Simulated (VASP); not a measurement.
Input of a VASP 6.6.1 run:

The input INCAR:

```
SYSTEM = Si
  PREC = Accurate
  ENCUT = 400
  EDIFF = 1E-6
  ISMEAR = 0
  SIGMA = 0.02
  LREAL = .False.
  LASPH = .True.
  NELM = 120
  ALGO = Normal
  ISIF = 2
  LWAVE = .False.
  LCHARG = .False.
  GGA = PE
  IVDW = 12
  NBANDS = 48
  GGA_COMPAT = .False.
```

KPOINTS

```
Automatic mesh
0
Gamma
  2 2 2
  0 0 0
```

File POSCAR:

```
Si
1.0
    0.0000000000      5.4300000000      5.4300000000
    5.4300000000      0.0000000000      5.4300000000
    5.4300000000      5.4300000000      0.0000000000
Si
17
Direct
   -0.0119039595      0.0095279006      0.0013964088
    0.1231227440      0.1285813076      0.1300750460
    0.0065721915     -0.0099403315      0.5019473297
    0.1230490792      0.1286770718      0.6187216390
    0.0018480663      0.5007836096      0.0002116022
    0.1196817680      0.6303957643      0.1251510129
    0.0017493554      0.5008898711      0.4975451197
    0.1308425414      0.6164896869      0.6265331492
    0.5059392265      0.0098613260      0.0013290976
    0.6195373849      0.1512920810      0.1149692449
    0.5057726519      0.0098500000      0.4836096685
    0.6346813996      0.1286847145      0.6185926335
    0.4963316759      0.5198289134     -0.0077952118
    0.6294603131      0.6305899632      0.1250617864
    0.5045416206      0.5009510129      0.4974933702
    0.6293463168      0.6306078269      0.6154695212
    0.3680977901      0.9054423573      0.8636414365
```

Potentials or basis: VASP PAW PBE potentials, release 64 (Si).

Command:

```console
$ cat potpaw_PBE.64/Si/POTCAR > POTCAR
$ mpirun -np 1 vasp_std > vasp.out
```

(1) What does it give for the largest force?

(2) What does it give for the band gap on the k mesh?

Answers

(1) 0.128 eV/Å.

(2) zero (bands 34 and 35 overlap by 0.20 eV).

Caveat: the k points lie up to 0.50 Å⁻¹ apart.

The PBE+D3(BJ) single point behind this (17 atoms in its input) took 1.7 min of wall time on one MPI rank of Intel Xeon (Emerald Rapids). The host was shared with other jobs.
